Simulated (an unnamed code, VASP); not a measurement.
# Se2O: VASP beside the unnamed code

```
CELL_PARAMETERS angstrom
1.80824 1.04399 5.46136
-1.80824 1.04399 5.46136
0.00000 -2.08798 5.46136
ATOMIC_POSITIONS crystal
Se 0.75000 0.75000 0.75000
Se 0.25000 0.25000 0.25000
O 0.00000 0.00000 0.00000
```

Alike in both runs: task relaxation of cell and atoms; functional PBE; k mesh 6 × 6 × 6; occupations gaussian, width 0.1 eV; no spin polarisation.

|  | VASP | unnamed code |
| --- | --- | --- |
| version | VASP 6.6.1 | unnamed code |
| potentials or method | VASP PAW PBE potentials, release 64 (Se, O), cutoff 600 eV | scalar-relativistic, plane waves, PAW |
| valence electrons in the cell | 18 | 38 |

|  | VASP | unnamed code | unnamed code less VASP |
| --- | --- | --- | --- |
| gap on the k mesh at the Fermi level, each at its own relaxed structure (eV) | none | none | - |
| relaxed volume (Å³/atom) | 16.40 | 16.42 | +0.019 |
| relaxed cell length with the largest relative difference (Å) | 5.198 | 5.202 | +0.0040 |

A gap of «none» marks a metal or a gap that the smearing closes. VASP's potentials hold 18 valence electrons a cell and the unnamed code's 38, so a difference there can come from the potentials and not from the codes.

Noted on VASP's run: the volume moved by over 15 %.

Cost of the runs:

|  | VASP | unnamed code |
| --- | --- | --- |
| wall time | not given | 9.6 s |
| run on | 1 core | 1 thread |
| processor | AMD EPYC 9R45 (Zen 5) | Intel Xeon 6975P-C (Granite Rapids) |
| launch command | `mpirun -np 1 vasp_std > vasp.out` | `dft run input.yaml --threads 1 --pin off --max-ram 2560MiB --backend cpu --events-out ev --progress --plain --runs-dir out` |

Each run was timed once on a shared host, so it is rough. The unnamed code's time covers its whole relaxation, of 7 steps. The unnamed code was a development build.
